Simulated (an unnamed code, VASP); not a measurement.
## Two plane-wave programs on Fe

```xyz
1
Lattice="0.0000 1.8202 1.8202 1.8202 0.0000 1.8202 1.8202 1.8202 0.0000" Properties=species:S:1:pos:R:3 pbc="T T T"
Fe    0.0000    0.0000    0.0000
```

Alike in both runs: task single point; functional PBE; k mesh 20 × 20 × 20; occupations gaussian, width 0.05 eV; collinear spin.

```csv
,VASP,unnamed code
version,VASP 6.6.1,unnamed code
potentials or method,"VASP PAW PBE potentials, release 64 (Fe)","scalar-relativistic, plane waves, PAW"
plane-wave cutoff (eV),520,420
valence electrons in the cell,8,16
```

|  | VASP | unnamed code | unnamed code less VASP |
| --- | --- | --- | --- |
| gap on the k mesh at the Fermi level (eV) | none | none | - |
| net moment per atom (μB) | 0.00 | 2.61 | +2.606 |
| size of the moment on the site where the two differ most (μB) | 0.00 | 2.65 | +2.651 |

The net moments are unlike, so the other rows may belong to different states. Site moments also hang on the region over which each program counts them. A gap of «none» marks a metal or a gap that the smearing closes. VASP's potentials hold 8 valence electrons a cell and the unnamed code's 16, so a difference there can come from the potentials and not from the codes.
